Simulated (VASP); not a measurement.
# Mn (Pm-3m) in VASP: further runs

Runs on Mn. Level: r2SCAN. Tasks: single point.

Program: VASP 6.6.1. These are calculated values, not measurements. Logs are shortened: lines on timing, memory, paths and dates and some standing lists are left out, and cuts for length are marked.

### 1 The cell of the first run

Symmetry: Pm-3m, No. 221, cubic system. The conventional cell has a = 2.554 Å, b = 2.554 Å, c = 2.554 Å, α = 90.00°, β = 90.00°, γ = 90.00°. Mn (site symmetry m-3m) has 6 Mn at 2.55 Å within 3.4 Å.

### 2 Single point, r2SCAN, collinear spin, antiferromagnetic start

Contents of POSCAR:

```
Mn
1.0
    0.0000000000      2.5543709418      2.5543709418
    2.5543709418      0.0000000000      2.5543709418
    2.5543709418      2.5543709418      0.0000000000
Mn
2
Direct
    1.0000000000      0.0000000000      0.0000000000
    0.5000000000      0.5000000000      0.5000000000
```

Contents of INCAR.step1:

```
SYSTEM = Mn
  PREC = Accurate
  ENCUT = 520
  ISMEAR = -1
  SIGMA = 0.1
  LREAL = .FALSE.
  LASPH = .TRUE.
  NELM = 150
  ISPIN = 2
  MAGMOM = 3.708 -3.708
  LMAXMIX = 4
  NBANDS = 24
  GGA = PE
  ALGO = Normal
  EDIFF = 1E-4
  LWAVE = .TRUE.
  LCHARG = .FALSE.
```

Contents of INCAR.step2:

```
SYSTEM = Mn
  PREC = Accurate
  ENCUT = 520
  EDIFF = 1E-7
  ISMEAR = -1
  SIGMA = 0.1
  LREAL = .FALSE.
  LASPH = .TRUE.
  NELM = 150
  ALGO = Normal
  ISIF = 2
  LWAVE = .FALSE.
  LCHARG = .TRUE.
  ISPIN = 2
  MAGMOM = 3.708 -3.708
  LORBIT = 11
  LMAXMIX = 4
  METAGGA = R2SCAN
  LMIXTAU = .TRUE.
  LELF = .TRUE.
  LVHAR = .TRUE.
  NBANDS = 24
  ISTART = 1
```

Contents of KPOINTS:

```
regular mesh
0
G
  6 6 6
  0 0 0
```

Potentials or basis: VASP PAW PBE potentials, release 64 (Mn_pv).

Run with:

```bash
cat potpaw_PBE.64/Mn_pv/POTCAR > POTCAR
cp INCAR.step1 INCAR
mpirun -np 1 vasp_std > vasp.out
cp INCAR.step2 INCAR
mpirun -np 1 vasp_std > vasp.out
```

OUTCAR:

```text
SYSTEM = Mn
   PREC = Accurate
   ENCUT = 520
   EDIFF = 1E-7
   ISMEAR = -1
   LREAL = .FALSE.
   LASPH = .TRUE.
   NELM = 150
   ISIF = 2
   ISPIN = 2
   LORBIT = 11
   METAGGA = R2SCAN
   ISTART = 1

 ion  position               nearest neighbor table
   1  0.000  0.000  0.000-   2 2.55   2 2.55   2 2.55   2 2.55   2 2.55   2 2.55
   2  0.500  0.500  0.500-   1 2.55   1 2.55   1 2.55   1 2.55   1 2.55   1 2.55

  LATTYP: Found a face centered cubic cell.
 ALAT       =     5.1087418836

  Lattice vectors:

 A1 = (   0.0000000000,   2.5543709418,   2.5543709418)
 A2 = (   2.5543709418,   0.0000000000,   2.5543709418)
 A3 = (   2.5543709418,   2.5543709418,   0.0000000000)

Analysis of symmetry for initial positions (statically):
=====================================================================
 Subroutine PRICEL returns following result:

  LATTYP: Found a simple cubic cell.
 ALAT       =     2.5543709418

  Lattice vectors:

 A1 = (  -2.5543709418,   0.0000000000,   0.0000000000)
 A2 = (   0.0000000000,   0.0000000000,   2.5543709418)
 A3 = (   0.0000000000,   2.5543709418,   0.0000000000)

   2 primitive cells build up your supercell.

 Routine SETGRP: Setting up the symmetry group for a
 face centered cubic supercell.

 Subroutine GETGRP returns: Found 48 space group operations
 (whereof 48 operations were pure point group operations)
 out of a pool of 48 trial point group operations.

The static configuration has the point symmetry O_h .

Analysis of symmetry for dynamics (positions and initial velocities):
=====================================================================
 Subroutine PRICEL returns following result:

  LATTYP: Found a simple cubic cell.
 ALAT       =     2.5543709418

  Lattice vectors:

 A1 = (  -2.5543709418,   0.0000000000,   0.0000000000)
 A2 = (   0.0000000000,   0.0000000000,   2.5543709418)
 A3 = (   0.0000000000,   2.5543709418,   0.0000000000)

   2 primitive cells build up your supercell.

 Routine SETGRP: Setting up the symmetry group for a
 face centered cubic supercell.

 Subroutine GETGRP returns: Found 48 space group operations
 (whereof 48 operations were pure point group operations)
 out of a pool of 48 trial point group operations.

The dynamic configuration has the point symmetry O_h .

Analysis of structural, dynamic, and magnetic symmetry:
=====================================================================
 Subroutine PRICEL returns following result:

  LATTYP: Found a simple cubic cell.
 ALAT       =     2.5543709418

  Lattice vectors:

 A1 = (  -2.5543709418,   0.0000000000,   0.0000000000)
 A2 = (   0.0000000000,   0.0000000000,   2.5543709418)
 A3 = (   0.0000000000,   2.5543709418,   0.0000000000)

   2 primitive cells build up your supercell.

 Routine SETGRP: Setting up the symmetry group for a
 face centered cubic supercell.

 Subroutine GETGRP returns: Found 48 space group operations
 (whereof 48 operations were pure point group operations)
 out of a pool of 48 trial point group operations.

The overall configuration has the point symmetry O_h .

 Subroutine INISYM returns: Found 48 space group operations
 (whereof 48 operations are pure point group operations),
 and found     2 'primitive' translations

----------------------------------------------------------------------------------------

                                     Primitive cell

  volume of cell :      16.6668

  direct lattice vectors                    reciprocal lattice vectors
    -2.554370942  0.000000000  0.000000000    -0.391485819  0.000000000  0.000000000
     0.000000000  0.000000000  2.554370942     0.000000000  0.000000000  0.391485819
     0.000000000  2.554370942  0.000000000     0.000000000  0.391485819  0.000000000

  length of vectors
     2.554370942  2.554370942  2.554370942     0.391485819  0.391485819  0.391485819

  position of ions in fractional coordinates (direct lattice)
     0.000000000  0.000000000  0.000000000

  ion indices of the primitive-cell ions
   primitive index   ion index
                 1           1

----------------------------------------------------------------------------------------

 KPOINTS: regular mesh

Automatic generation of k-mesh.
 Grid dimensions read from file:
 generate k-points for:    6    6    6

 Generating k-lattice:

  Cartesian coordinates                     Fractional coordinates (reciprocal lattice)
    -0.032623818  0.032623818  0.032623818     0.166666667  0.000000000  0.000000000
     0.032623818 -0.032623818  0.032623818     0.000000000  0.166666667  0.000000000
     0.032623818  0.032623818 -0.032623818     0.000000000  0.000000000  0.166666667

  Length of vectors
     0.056506111  0.056506111  0.056506111

  Shift w.r.t. Gamma in fractional coordinates (k-lattice)
     0.000000000  0.000000000  0.000000000

 Subroutine IBZKPT returns following result:
 ===========================================

 Found     16 irreducible k-points:

 Following reciprocal coordinates:
            Coordinates               Weight
  0.000000  0.000000  0.000000      1.000000
  0.166667  0.000000  0.000000      8.000000
  0.333333  0.000000  0.000000      8.000000
  0.500000  0.000000  0.000000      4.000000
  0.166667  0.166667  0.000000      6.000000
  0.333333  0.166667  0.000000     24.000000
[... 8 lines left out ...]
 -0.333333  0.333333  0.166667     24.000000
 -0.333333  0.500000  0.166667     12.000000
   k-points           NKPTS =     16   k-points in BZ     NKDIM =     16   number of bands    NBANDS=     24
   number of dos      NEDOS =    301   number of ions     NIONS =      2
   total plane-waves  NPLWV =  21952
   dimension x,y,z NGX =    28 NGY =   28 NGZ =   28
   dimension x,y,z NGXF=    56 NGYF=   56 NGZF=   56
   ions per type =               2
   NGX,Y,Z   is equivalent  to a cutoff of  12.89, 12.89, 12.89 a.u.
   NGXF,Y,Z  is equivalent  to a cutoff of  25.77, 25.77, 25.77 a.u.
 SYSTEM =  Mn
   PREC   = accura    normal or accurate (medium, high low for compatibility)
   ISTART =      1    job   : 0-new  1-cont  2-samecut
   ICHARG =      0    charge: 1-file 2-atom 10-const
   ISPIN  =      2    spin polarized calculation?
   LNONCOLLINEAR =      F non collinear calculations
   LSORBIT =      F    spin-orbit coupling
   LASPH  =      T    aspherical Exc in radial PAW
   ENCUT  =  520.0 eV  38.22 Ry    6.18 a.u.   6.72  6.72  6.72*2*pi/ulx,y,z
   NELM   =    150;   NELMIN=  2; NELMDL=  0     # of ELM steps
   EDIFF  = 0.1E-06   stopping-criterion for ELM
   LREAL  =      F    real-space projection
   EDIFFG = 0.1E-05   stopping-criterion for IOM
   NSW    =      0    number of steps for IOM
   IBRION =     -1    ionic relax: 0-MD 1-quasi-New 2-CG
   NFREE  =      0    steps in history (QN), initial steepest desc. (CG)
   ISIF   =      2    stress and relaxation
   ISYM   =      2    0-nonsym 1-usesym 2-fastsym
   POTIM  = 0.5000    time-step for ionic-motion
   TEBEG  =    0.0;   TEEND  =   0.0 temperature during run
   PSTRESS=    0.0 pullay stress
   NELECT =      26.0000    total number of electrons
   NUPDOWN=      -1.0000    fix difference up-down
   EMIN   =  10.00;   EMAX   =-10.00  energy-range for DOS
   EFERMI =   0.00;   METHOD = LEGACY
   ISMEAR =    -1;   SIGMA  =   0.10  broadening in eV -4-tet -1-fermi 0-gaus
   EFERMI_NEDOS =   21; number of points for ismear=-14 and -15
   IALGO  =     38    algorithm
   IMIX   =      4    mixing-type and parameters
     AMIX     =   0.40;   BMIX     =  1.00
     AMIX_MAG =   1.60;   BMIX_MAG =  1.00
  volume/ion in A,a.u.               =      16.67       112.47
  Fermi-wavevector in a.u.,A,eV,Ry     =   1.506972  2.847765 30.898368  2.270966
  Thomas-Fermi vector in A             =   2.617620
   LORBIT       =     11    0 simple, 1 ext, 2 COOP (PROOUT), +10 PAW based schemes
   METAGGA = R2SCAN    functional components
   LHFCALC =     F    Hartree Fock is set to
   AEXX    =    0.0000 exact exchange contribution
   IVDW    =     0    specifies the selected vdW correction
   LEPSILON=     F    determine dielectric tensor
   LRPA    =     F    only Hartree local field effects (RPA)
 spin polarized calculation
  energy-cutoff  :      520.00
  volume of cell :       33.33
 maximum number of plane-waves:       934
   NGX = 13   NGY = 13   NGZ = 13

 number of electron      26.0000015 magnetization       0.0000000

 number of electron      26.0000015 magnetization      -0.0000000

 Free energy of the ion-electron system (eV)
  ---------------------------------------------------
  ext. energy  EPLUGINS =         0.00000000
  ---------------------------------------------------
  free energy    TOTEN  =       -28.44671507 eV

  energy without entropy =      -28.36747701  energy(sigma->0) =      -28.40709604

 E-fermi :   6.7146     XC(G=0): -12.3840

 val. band max:        6.7119319119   @ k =   0.5000   0.0000   0.0000
 cond. band min:       6.8130779482   @ k =   0.5000   0.1667   0.0000
 fundamental gap:      0.1011460363
 Fermi energy:         6.7146211323

 spin component 1

 k-point     1 :       0.0000    0.0000    0.0000
  band No.  band energies     occupation
      1     -46.0981      1.00000
      2     -46.0981      1.00000
      3     -46.0980      1.00000
      4     -40.9580      1.00000
      5     -40.9579      1.00000
      6     -40.9576      1.00000
[... 421 lines left out ...]
     23      23.0720      0.00000
     24      24.9604      0.00000
 Fermi energy:         6.7146211323

 spin component 2

 k-point     1 :       0.0000    0.0000    0.0000
  band No.  band energies     occupation
      1     -46.0981      1.00000
      2     -46.0981      1.00000
      3     -46.0980      1.00000
      4     -40.9580      1.00000
      5     -40.9579      1.00000
      6     -40.9576      1.00000
[... 421 lines left out ...]
     23      23.0720      0.00000
     24      24.9604      0.00000

------------------------ aborting loop because EDIFF is reached ----------------------------------------

  FORCE on cell =-STRESS in cart. coord.  units (eV):
  Direction    XX          YY          ZZ          XY          YZ          ZX
  --------------------------------------------------------------------------------------
  -------------------------------------------------------------------------------------
  Total       -0.0463683     -0.0463683     -0.0463683      0.0000000      0.0000000      0.0000000
  in kB       -2.2286900     -2.2286900     -2.2286900      0.0000000      0.0000000      0.0000000
  external PRESSURE =      -2.2286900 kB  Pullay stress =       0.0000000 kB

 VOLUME and BASIS-vectors are now :
 -----------------------------------------------------------------------------
  energy-cutoff  :      520.00
  volume of cell :       33.33
      direct lattice vectors                 reciprocal lattice vectors
     0.000000000  2.554370942  2.554370942    -0.195742909  0.195742909  0.195742909
     2.554370942  0.000000000  2.554370942     0.195742909 -0.195742909  0.195742909
     2.554370942  2.554370942  0.000000000     0.195742909  0.195742909 -0.195742909

 POSITION                                       TOTAL-FORCE (eV/Angst)
 -----------------------------------------------------------------------------------
      0.00000      0.00000      0.00000        -0.000000     -0.000000      0.000000
      2.55437      2.55437      2.55437         0.000000      0.000000     -0.000000
 -----------------------------------------------------------------------------------
    total drift:                                0.000000      0.000000      0.000000

  FREE ENERGIE OF THE ION-ELECTRON SYSTEM (eV)
  ---------------------------------------------------
  free  energy   TOTEN  =       -28.4467150708 eV

  energy  without entropy=      -28.3674770081  energy(sigma->0) =      -28.40709604

 total charge

# of ion       s       p       d       tot
------------------------------------------
    1        0.423   6.221   4.920  11.565
    2        0.423   6.221   4.920  11.565
--------------------------------------------------
tot          0.847  12.443   9.840  23.129

 magnetization (x)

# of ion       s       p       d       tot
------------------------------------------
    1        0.102   0.027   3.648   3.778
    2       -0.102  -0.027  -3.648  -3.778
--------------------------------------------------
tot          0.000   0.000  -0.000  -0.000
```

Run time: 66 s. Hardware: 1 thread of Intel Xeon 6975P-C (Granite Rapids), shared host; peak memory 0.18 GiB.

What came out:

```yaml
Free_energy: -28.4467 eV
Pressure: -0.2 GPa
Band_gap_on_the_k_mesh: zero (filled and empty bands overlap)
Net_moment: 0.00 μB per cell
Site_moments: Mn +3.78, -3.78 μB
Valence_electrons_inside_the_program's_atomic_spheres: Mn 11.56
```

Levels at points of the mesh, in eV from the Fermi level:
Spin up:
```tsv
k point	band 9	band 10	band 11	band 12	band 13	band 14	band 15	band 16	band 17	band 18
(0.00, 0.00, 0.00)	-4.10	-4.06	-4.06	-4.06	1.70	1.70	1.70	2.02	2.02	9.58
(0.50, 0.00, 0.00)	-3.75	-3.52	-3.14	-3.14	-1.60	0.00	0.00	1.72	1.72	2.46
(0.50, 0.50, 0.00)	-3.72	-3.08	-3.08	-2.39	-1.97	1.30	2.09	2.09	2.09	3.65
```
Spin down:
```tsv
k point	band 10	band 11	band 12	band 13	band 14	band 15	band 16	band 17
(0.00, 0.00, 0.00)	-4.06	-4.06	-4.06	1.70	1.70	1.70	2.02	2.02
(0.50, 0.00, 0.00)	-3.52	-3.14	-3.14	-1.60	0.00	0.00	1.72	1.72
(0.50, 0.50, 0.00)	-3.08	-3.08	-2.39	-1.97	1.30	2.09	2.09	2.09
```

Caveat: the PAW data sets were made with another functional, which shifts forces and pressure a little.

### 3 Single point, r2SCAN

This run uses another cell than the first one: it holds 1 atom, not 2.

Contents of POSCAR:

```
Mn
1.0
    2.2595922788      0.0000000000      0.0000000000
    0.0000000000      2.2595922788      0.0000000000
    0.0000000000      0.0000000000      2.2595922788
Mn
1
Direct
    0.0000000000      0.0000000000      0.0000000000
```

Contents of INCAR.step1:

```
PREC     = Accurate       # precision mode
ENCUT    = 520            # plane-wave cutoff, eV
ISMEAR   = -1             # smearing method
SIGMA    = 0.1            # smearing width, eV
LREAL    = F              # projectors in reciprocal space
LASPH    = T              # aspherical terms in the spheres
NELM     = 60             # most SCF steps
NBANDS   = 12             # bands
GGA      = PE             # functional
ALGO     = Normal         # electronic algorithm
EDIFF    = 1E-4           # SCF threshold, eV
LWAVE    = T              # write WAVECAR
LCHARG   = F              # write CHGCAR
```

Contents of INCAR.step2:

```
PREC     = Accurate       # precision mode
ENCUT    = 520            # plane-wave cutoff, eV
EDIFF    = 1E-6           # SCF threshold, eV
ISMEAR   = -1             # smearing method
SIGMA    = 0.1            # smearing width, eV
LREAL    = F              # projectors in reciprocal space
LASPH    = T              # aspherical terms in the spheres
NELM     = 60             # most SCF steps
ALGO     = Normal         # electronic algorithm
ISIF     = 2              # what is computed and relaxed
LWAVE    = F              # write WAVECAR
LCHARG   = T              # write CHGCAR
METAGGA  = R2SCAN         # meta-GGA
LMIXTAU  = T            
LELF     = T              # ELF
LVHAR    = T            
NBANDS   = 12             # bands
ISTART   = 1
```

Contents of KPOINTS:

```
regular mesh
0
Gamma
  13 13 13
```

Potentials or basis: VASP PAW PBE potentials, release 64 (Mn_pv).

Run with:

```bash
cat potpaw_PBE.64/Mn_pv/POTCAR > POTCAR
cp INCAR.step1 INCAR
mpirun -np 1 vasp_std > vasp.out
cp INCAR.step2 INCAR
mpirun -np 1 vasp_std > vasp.out
```

OUTCAR:

```text
PREC = Accurate
   ENCUT = 520
   EDIFF = 1E-6
   ISMEAR = -1
   LREAL = F
   LASPH = T
   NELM = 60
   ISIF = 2
   METAGGA = R2SCAN
   ISTART = 1

 ion  position               nearest neighbor table
   1  0.000  0.000  0.000-

  LATTYP: Found a simple cubic cell.
 ALAT       =     2.2595922788

  Lattice vectors:

 A1 = (   2.2595922788,   0.0000000000,   0.0000000000)
 A2 = (   0.0000000000,   2.2595922788,   0.0000000000)
 A3 = (   0.0000000000,   0.0000000000,   2.2595922788)

Analysis of symmetry for initial positions (statically):
=====================================================================
 Subroutine PRICEL returns:
 Original cell was already a primitive cell.

 Routine SETGRP: Setting up the symmetry group for a
 simple cubic supercell.

 Subroutine GETGRP returns: Found 48 space group operations
 (whereof 48 operations were pure point group operations)
 out of a pool of 48 trial point group operations.

The static configuration has the point symmetry O_h .

Analysis of symmetry for dynamics (positions and initial velocities):
[... 167 lines left out ...]
      2     -39.6693      2.00000
      3     -39.6693      2.00000
      4       1.1996      2.00000
      5       5.6960      2.00000
      6       5.6960      2.00000
      7      11.7117      0.00000
      8      11.7117      0.00000
      9      11.7117      0.00000
     10      31.6442      0.00000
     11      31.6442      0.00000
     12      31.6442      0.00000
[... 331 lines left out ...]
 k-point    24 :       0.3846    0.3077    0.0000
  band No.  band energies     occupation
      1     -40.4527      2.00000
      2     -40.2413      2.00000
      3     -39.5365      2.00000
      4       5.3708      2.00000
      5       6.8178      2.00000
      6       9.7229      1.64878
      7      10.2380      0.05294
      8      10.6539      0.00085
      9      12.1008      0.00000
     10      19.1748      0.00000
     11      25.5012      0.00000
     12      32.1111      0.00000

 [... further k-points ...]

------------------------ aborting loop because EDIFF is reached ----------------------------------------

  FORCE on cell =-STRESS in cart. coord.  units (eV):
  Direction    XX          YY          ZZ          XY          YZ          ZX
  --------------------------------------------------------------------------------------
  -------------------------------------------------------------------------------------
  Total        0.0571289      0.0571289      0.0571289      0.0000000      0.0000000     -0.0000000
  in kB        7.9337141      7.9337141      7.9337141      0.0000000      0.0000000     -0.0000000
  external PRESSURE =       7.9337141 kB  Pullay stress =       0.0000000 kB

 VOLUME and BASIS-vectors are now :
 -----------------------------------------------------------------------------
  energy-cutoff  :      520.00
  volume of cell :       11.54
      direct lattice vectors                 reciprocal lattice vectors
     2.259592279  0.000000000  0.000000000     0.442557717  0.000000000  0.000000000
     0.000000000  2.259592279  0.000000000     0.000000000  0.442557717  0.000000000
     0.000000000  0.000000000  2.259592279     0.000000000  0.000000000  0.442557717

 POSITION                                       TOTAL-FORCE (eV/Angst)
 -----------------------------------------------------------------------------------
      0.00000      0.00000      0.00000         0.000000      0.000000      0.000000
 -----------------------------------------------------------------------------------
    total drift:                                0.000000      0.000000      0.000000

  FREE ENERGIE OF THE ION-ELECTRON SYSTEM (eV)
  ---------------------------------------------------
  free  energy   TOTEN  =       -13.3881986445 eV

  energy  without entropy=      -13.3319163520  energy(sigma->0) =      -13.36005750
```

Run time: 31 s. Hardware: 1 thread of Intel Xeon Platinum 8259CL at 2.50GHz (Skylake/Cascade Lake), shared host; peak memory 0.13 GiB.

Results:

- Free energy: -13.3882 eV
- Pressure: 0.8 GPa

Caveat: the PAW data sets were made with another functional, which shifts forces and pressure a little; the run has no spin polarisation. Spin polarisation is off, so any magnetic state and its effect on volume and gap are missing.

(Part 1 of 2 ends here.)
